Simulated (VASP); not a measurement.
A run of VASP 6.6.1 is set up as follows.

The input INCAR:

```
ALGO = Fast
EDIFF = 1E-6
ENCUT = 520
GGA = PE
ISIF = 2
ISMEAR = -1
LASPH = T
LCHARG = F
LREAL = F
LWAVE = F
NBANDS = 13
NELM = 80
PREC = Accurate
SIGMA = 0.05
```

Contents of KPOINTS:

```
k-points
0
Gamma
  11 11 11
```

File POSCAR:

```
Be3Si
1.0
   -1.6707487611      1.6707487611      3.3532535351
    1.6707487611     -1.6707487611      3.3532535351
    1.6707487611      1.6707487611     -3.3532535351
Si Be
1 3
Direct
    0.0000000000      0.0000000000      0.0000000000
    0.5000000000      0.5000000000      0.0000000000
    0.2500000000      0.7500000000      0.5000000000
    0.7500000000      0.2500000000      0.5000000000
```

Potentials or basis: VASP PAW PBE potentials, release 64 (Si, Be).

Command:

```bash
$ cat potpaw_PBE.64/Si/POTCAR potpaw_PBE.64/Be/POTCAR > POTCAR
$ mpirun -np 1 vasp_std > vasp.out
```

(1) What does it give for the pressure?

(2) What does it give for the band gap on the k mesh?

## Answers

(1) 6.9 GPa.

(2) zero (bands 5 and 6 overlap by 5.26 eV).

Caveat: the cell stands under pressure.

Time and hardware: the PBE single point behind this (4 atoms in its input) took 41 s on one MPI rank of Intel Xeon 8481C. The host was shared with other jobs, which can slow a run.
